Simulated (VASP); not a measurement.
Wanted: the native input for a VASP 6.6.1 run.

```yaml
Task: single point
Functional: PBE
Dispersion: D3(BJ)
Potentials_or_basis: VASP PAW PBE potentials, release 64 (P)
Cutoff: 500 eV
k_mesh: 5 × 5 × 4
Occupations: gaussian, width 0.01 eV
Spin: no spin polarisation
Dipole_correction: no
Further_INCAR_settings: ALGO = Normal; EDIFF = 1e-06; NBANDS = 18
```

The structure of P lies in POSCAR:

```
P
1.0
    1.6346634508     -5.1675948673      0.0000000000
    1.6346634508      5.1675948673      0.0000000000
    0.0000000000      0.0000000000      4.3171400615
P
4
Direct
    0.8954331063      0.1045668937      0.0767269226
    0.6045668937      0.3954331063      0.5767269226
    0.1045668937      0.8954331063      0.9232730774
    0.3954331063      0.6045668937      0.4232730774
```

One way to write it, as run:

INCAR

```
  ALGO = Normal
  EDIFF = 1E-6
  ENCUT = 500
  GGA = PE
  GGA_COMPAT = F
  ISIF = 2
  ISMEAR = 0
  IVDW = 12
  LASPH = T
  LCHARG = F
  LREAL = F
  LWAVE = F
  NBANDS = 18
  NELM = 120
  PREC = Accurate
  SIGMA = 0.01
```

KPOINTS

```
k-points
0
Gamma
  5 5 4
```

Potentials or basis: VASP PAW PBE potentials, release 64 (P).

The run is started by

```sh
$ cat potpaw_PBE.64/P/POTCAR > POTCAR
$ mpirun -np 1 vasp_std > vasp.out
```

Results of the run:

```yaml
Pressure: -0.4 GPa
Largest_force: 0.058 eV/Å
Band_gap_on_the_k_mesh: 0.01 eV (least direct gap 0.07 eV)
Dispersion_energy_per_atom: -0.384 eV
```

Run time: 20 s on 1 thread of Intel Xeon 8481C, with other jobs on the host, peak memory 0.22 GiB.
